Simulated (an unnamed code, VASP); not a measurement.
**Ru: VASP beside the unnamed code**

Contents of INCAR:

```
PREC = Accurate
ENCUT = 520
EDIFF = 1E-6
ISMEAR = 0
SIGMA = 0.1
LREAL = False
LASPH = True
NELM = 100
ALGO = Fast
ISIF = 2
LWAVE = False
LCHARG = False
GGA = PE
NBANDS = 21
```

KPOINTS

```
regular mesh
0
Gamma
  8 8 8
```

File POSCAR:

```
Ru
1.0
    0.0000000000      2.5221336216      3.9699592690
    1.4561260401      0.0000000000      3.9699592690
    1.4561260401      2.5221336216      0.0000000000
Ru
2
Direct
    0.1666700000      0.8333300000      0.1666700000
    0.8333300000      0.1666700000      0.8333300000
```

Input for the unnamed code:

```yaml
crystal:
  lattice:
    - [0.0, 2.5221336216, 3.969959269]
    - [1.4561260401, 0.0, 3.969959269]
    - [1.4561260401, 2.5221336216, 0.0]
  atoms:
    - { symbol: Ru, position: [0.16667, 0.83333, 0.16667] }
    - { symbol: Ru, position: [0.83333, 0.16667, 0.83333] }
basis:
  ecutwfc: 420
kpoints:
  mp_grid: { grid: [8, 8, 8] }
hamiltonian:
  xc: pbe
scf:
  occupations: { method: gaussian, width: 0.1 }
  lower_state_search: "off"
output:
  forces: true
  stress: true
  eigenvalues: true
```

Alike in both runs: task single point; functional PBE; k mesh 8 × 8 × 8; occupations gaussian, width 0.1 eV; no spin polarisation.

|  | VASP | unnamed code |
| --- | --- | --- |
| version | VASP 6.6.1 | unnamed code |
| potentials or method | VASP PAW PBE potentials, release 64 (Ru_pv) | scalar-relativistic, plane waves, PAW |
| plane-wave cutoff (eV) | 520 | 420 |
| valence electrons in the cell | 28 | 32 |

```tsv
	VASP	unnamed code	unnamed code less VASP
gap on the k mesh at the Fermi level (eV)	none	none	-
rms of the force components (eV/Å)	0.072	0.109	+0.0368
```

Atom by atom the forces differ by 0.181 eV/Å (rms over components). A gap of «none» marks a metal or a gap that the smearing closes. One of these differences is far larger than is usual between the two programs; its cause wasn't traced. VASP's potentials hold 28 valence electrons a cell and the unnamed code's 32, so a difference there can come from the potentials and not from the codes.
